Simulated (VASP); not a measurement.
# Hg3GeO (Cmmm) in VASP: single point with PBE

Aim: the single point of Hg3GeO with PBE.

Program: VASP 6.6.1. These are calculated values, not measurements. Logs are shortened: lines on timing, memory, paths and dates and some standing lists are left out, and cuts for length are marked.

**1. The cell of the first run**

Symmetry: Cmmm, No. 65, orthorhombic system. Conventional cell: a = 7.308 Å, b = 7.522 Å, c = 5.244 Å, α = 90.00°, β = 90.00°, γ = 90.00°. Ge (site symmetry mmm) has 6 Hg at 2.62 Å within 3.5 Å. Hg (site symmetry mmm) has 2 Ge at 2.62 Å within 3.5 Å. Within 3.5 Å of Hg (site symmetry 2/m) lie 2 Ge at 2.62 Å. O (site symmetry mmm) has 12 Hg at 3.65 to 3.76 Å and 8 Ge at 4.50 to 4.58 Å within 4.8 Å.

The cell was generated, and may not be a known phase.

**2. Single point, PBE**

INCAR

```
PREC     = Accurate       # precision mode
ENCUT    = 600            # plane-wave cutoff, eV
EDIFF    = 1E-6           # SCF threshold, eV
ISMEAR   = 0              # smearing method
SIGMA    = 0.15           # smearing width, eV
LREAL    = F              # projectors in reciprocal space
LASPH    = T              # aspherical terms in the spheres
NELM     = 120            # most SCF steps
ALGO     = Normal         # electronic algorithm
ISIF     = 2              # what is computed and relaxed
LWAVE    = F              # write WAVECAR
LCHARG   = F              # write CHGCAR
GGA      = PE             # functional
NBANDS   = 36             # bands
GGA_COMPAT= F
```

KPOINTS

```
regular mesh
0
Gamma
  3 3 3
```

POSCAR

```
Hg3GeO
1.0
    3.6540672535     -3.7610987134      0.0000000000
    3.6540672535      3.7610987134      0.0000000000
    0.0000000000      0.0000000000      5.2437680772
Ge Hg O
1 3 1
Direct
    0.5000000000      0.5000000000      0.0000000000
    0.5000000000      0.5000000000      0.5000000000
    0.5000000000      0.0000000000      0.0000000000
    0.0000000000      0.5000000000      0.0000000000
    0.0000000000      0.0000000000      0.5000000000
```

Potentials or basis: VASP PAW PBE potentials, release 64 (Ge_d, Hg, O).

On the command line:

```console
$ cat potpaw_PBE.64/Ge_d/POTCAR potpaw_PBE.64/Hg/POTCAR potpaw_PBE.64/O/POTCAR > POTCAR
$ mpirun -np 1 vasp_std > vasp.out
```

OUTCAR:

```text
PREC = Accurate
   ENCUT = 600
   EDIFF = 1E-6
   ISMEAR = 0
   LREAL = F
   LASPH = T
   NELM = 120
   ISIF = 2
   GGA = PE

 ion  position               nearest neighbor table
   1  0.500  0.500  0.000-   2 2.62   2 2.62   4 2.62   3 2.62   3 2.62   4 2.62
   2  0.500  0.500  0.500-   1 2.62   1 2.62   4 3.71   3 3.71   3 3.71   4 3.71   3 3.71   3 3.71
                             4 3.71   4 3.71
   3  0.500  0.000  0.000-   1 2.62   1 2.62   4 3.65   4 3.65   2 3.71   2 3.71   2 3.71   2 3.71
                             4 3.76   4 3.76
   4  0.000  0.500  0.000-   1 2.62   1 2.62   3 3.65   3 3.65   2 3.71   2 3.71   2 3.71   2 3.71
                             3 3.76   3 3.76
   5  0.000  0.000  0.500-

  LATTYP: Found a base centered orthorhombic cell.
 ALAT       =     7.3081345070
 B/A-ratio  =     1.0292910482
 C/A-ratio  =     0.7175248447

  Lattice vectors:

 A1 = (   3.6540672535,  -3.7610987134,   0.0000000000)
 A2 = (   3.6540672535,   3.7610987134,   0.0000000000)
 A3 = (   0.0000000000,   0.0000000000,   5.2437680772)

Analysis of symmetry for initial positions (statically):
=====================================================================
 Subroutine PRICEL returns:
 Original cell was already a primitive cell.

 Routine SETGRP: Setting up the symmetry group for a
 base centered orthorhombic supercell.

 Subroutine GETGRP returns: Found  8 space group operations
 (whereof  8 operations were pure point group operations)
 out of a pool of  8 trial point group operations.

The static configuration has the point symmetry D_2h.

Analysis of symmetry for dynamics (positions and initial velocities):
=====================================================================
 Subroutine PRICEL returns:
 Original cell was already a primitive cell.

 Routine SETGRP: Setting up the symmetry group for a
 base centered orthorhombic supercell.

 Subroutine GETGRP returns: Found  8 space group operations
 (whereof  8 operations were pure point group operations)
 out of a pool of  8 trial point group operations.

The dynamic configuration has the point symmetry D_2h.

 Subroutine INISYM returns: Found  8 space group operations
 (whereof  8 operations are pure point group operations),
 and found     1 'primitive' translations

----------------------------------------------------------------------------------------

                                     Primitive cell

[... 80 lines left out ...]
   LREAL  =      F    real-space projection
   EDIFFG = 0.1E-04   stopping-criterion for IOM
   NSW    =      0    number of steps for IOM
   IBRION =     -1    ionic relax: 0-MD 1-quasi-New 2-CG
   NFREE  =      0    steps in history (QN), initial steepest desc. (CG)
   ISIF   =      2    stress and relaxation
   ISYM   =      2    0-nonsym 1-usesym 2-fastsym
   POTIM  = 0.5000    time-step for ionic-motion
   TEBEG  =    0.0;   TEEND  =   0.0 temperature during run
   PSTRESS=    0.0 pullay stress
   NELECT =      56.0000    total number of electrons
   NUPDOWN=      -1.0000    fix difference up-down
   EMIN   =  10.00;   EMAX   =-10.00  energy-range for DOS
   EFERMI =   0.00;   METHOD = LEGACY
   ISMEAR =     0;   SIGMA  =   0.15  broadening in eV -4-tet -1-fermi 0-gaus
   EFERMI_NEDOS =   21; number of points for ismear=-14 and -15
   IALGO  =     38    algorithm
   IMIX   =      4    mixing-type and parameters
     AMIX     =   0.40;   BMIX     =  1.00
     AMIX_MAG =   1.60;   BMIX_MAG =  1.00
  volume/ion in A,a.u.               =      28.83       194.53
  Fermi-wavevector in a.u.,A,eV,Ry     =   1.194582  2.257432 19.415866  1.427026
  Thomas-Fermi vector in A             =   2.330568
   LORBIT       =      0    0 simple, 1 ext, 2 COOP (PROOUT), +10 PAW based schemes
   GGA     = PE    functional components
   LHFCALC =     F    Hartree Fock is set to
   AEXX    =    0.0000 exact exchange contribution
   IVDW    =     0    specifies the selected vdW correction
   LEPSILON=     F    determine dielectric tensor
   LRPA    =     F    only Hartree local field effects (RPA)
 non-spin polarized calculation
 Gauss-broadening in eV      SIGMA  =   0.15
  energy-cutoff  :      600.00
  volume of cell :      144.13
 maximum number of plane-waves:      4829
 NGX is ok and might be reduce to    42

 number of electron      55.9999987 magnetization

 Free energy of the ion-electron system (eV)
  ---------------------------------------------------
  ext. energy  EPLUGINS =         0.00000000
  ---------------------------------------------------
  free energy    TOTEN  =        -6.94318500 eV

  energy without entropy =       -6.80526181  energy(sigma->0) =       -6.87422341

 E-fermi :  -0.4263     XC(G=0):  -8.6942

 val. band max:       -0.4583791019   @ k =  -0.3333   0.3333   0.0000
 cond. band min:      -0.3743364641   @ k =  -0.3333   0.3333   0.0000
 fundamental gap:      0.0840426378
 Fermi energy:        -0.4263242687

 k-point     1 :       0.0000    0.0000    0.0000
  band No.  band energies     occupation
      1     -24.1491      2.00000
      2     -24.1484      2.00000
      3     -24.1110      2.00000
      4     -24.1106      2.00000
      5     -24.1102      2.00000
      6     -15.2544      2.00000
[... 301 lines left out ...]
     35       8.3891      0.00000
     36       8.4889      0.00000

------------------------ aborting loop because EDIFF is reached ----------------------------------------

  FORCE on cell =-STRESS in cart. coord.  units (eV):
  Direction    XX          YY          ZZ          XY          YZ          ZX
  --------------------------------------------------------------------------------------
  -------------------------------------------------------------------------------------
  Total        0.2246997      0.4093324      0.3048284      0.0000000      0.0000000      0.0000000
  in kB        2.4977464      4.5501108      3.3884515      0.0000000      0.0000000      0.0000000
  external PRESSURE =       3.4787696 kB  Pullay stress =       0.0000000 kB

 VOLUME and BASIS-vectors are now :
 -----------------------------------------------------------------------------
  energy-cutoff  :      600.00
  volume of cell :      144.13
      direct lattice vectors                 reciprocal lattice vectors
     3.654067254 -3.761098713  0.000000000     0.136833825 -0.132939877  0.000000000
     3.654067254  3.761098713  0.000000000     0.136833825  0.132939877  0.000000000
     0.000000000  0.000000000  5.243768077     0.000000000  0.000000000  0.190702561

 POSITION                                       TOTAL-FORCE (eV/Angst)
 -----------------------------------------------------------------------------------
      3.65407      0.00000      0.00000         0.000000     -0.000000      0.000000
      3.65407      0.00000      2.62188        -0.000000     -0.000000      0.000000
      1.82703     -1.88055      0.00000        -0.000000      0.000000      0.000000
      1.82703      1.88055      0.00000         0.000000      0.000000      0.000000
      0.00000      0.00000      2.62188         0.000000     -0.000000      0.000000
 -----------------------------------------------------------------------------------
    total drift:                                0.000000     -0.000000     -0.000000

  FREE ENERGIE OF THE ION-ELECTRON SYSTEM (eV)
  ---------------------------------------------------
  free  energy   TOTEN  =        -6.9431850030 eV

  energy  without entropy=       -6.8052618142  energy(sigma->0) =       -6.87422341
```

OSZICAR:

```text
N       E                     dE             d eps       ncg     rms          rms(c)
DAV:   1     0.609030138302E+03    0.60903E+03   -0.29018E+04   716   0.261E+03
DAV:   2     0.620184571333E+02   -0.54701E+03   -0.52646E+03   588   0.787E+02
DAV:   3    -0.849499170740E+01   -0.70513E+02   -0.69378E+02   656   0.165E+02
DAV:   4    -0.121011383501E+02   -0.36061E+01   -0.35943E+01   624   0.407E+01
DAV:   5    -0.121695132782E+02   -0.68375E-01   -0.68362E-01   616   0.533E+00    0.136E+01
DAV:   6    -0.142571638610E+02   -0.20877E+01   -0.85346E+01   688   0.299E+01    0.241E+01
DAV:   7    -0.710369656557E+01    0.71535E+01   -0.45710E+01   652   0.106E+01    0.528E+00
DAV:   8    -0.713554893530E+01   -0.31852E-01   -0.71346E+00   576   0.391E+00    0.484E+00
DAV:   9    -0.694151104079E+01    0.19404E+00   -0.11920E+00   692   0.303E+00    0.975E-01
DAV:  10    -0.694593609851E+01   -0.44251E-02   -0.16308E-01   612   0.110E+00    0.710E-01
DAV:  11    -0.694307276826E+01    0.28633E-02   -0.49492E-02   664   0.350E-01    0.286E-01
DAV:  12    -0.694348728404E+01   -0.41452E-03   -0.10624E-02   720   0.308E-01    0.211E-01
DAV:  13    -0.694322531174E+01    0.26197E-03   -0.92862E-04   712   0.129E-01    0.936E-02
DAV:  14    -0.694320769828E+01    0.17613E-04   -0.12879E-03   756   0.750E-02    0.617E-02
DAV:  15    -0.694318431058E+01    0.23388E-04   -0.19146E-04   664   0.340E-02    0.553E-03
DAV:  16    -0.694318651019E+01   -0.21996E-05   -0.24280E-05   512   0.954E-03    0.161E-02
DAV:  17    -0.694318493974E+01    0.15704E-05   -0.12234E-05   412   0.781E-03    0.768E-04
DAV:  18    -0.694318500299E+01   -0.63248E-07   -0.31849E-07   320   0.253E-03
   1 F= -.69431850E+01 E0= -.68742234E+01  d E =-.137923E+00
```

Wall time 98 s (1 thread of Intel Xeon 8481C, shared host); peak memory 0.28 GiB.

What came out:

```yaml
Free_energy: -6.9432 eV
Pressure: 0.3 GPa
Band_gap_on_the_k_mesh: zero (bands 28 and 29 overlap by 0.08 eV)
```

Levels at points of the mesh, in eV from the Fermi level:
```
           k point  band 24  band 25  band 26  band 27  band 28  band 29  band 30  band 31  band 32  band 33
(0.00, 0.00, 0.00)    -1.24    -1.22    -0.78    -0.77    -0.07    -0.05    -0.04     1.01     6.50     6.71
```

Caveat: the k points lie up to 0.40 Å⁻¹ apart; spin-orbit coupling is left out, which moves the levels of the heavy elements.

The gap in the log of VASP goes by the Fermi energy; the results here count the filled bands.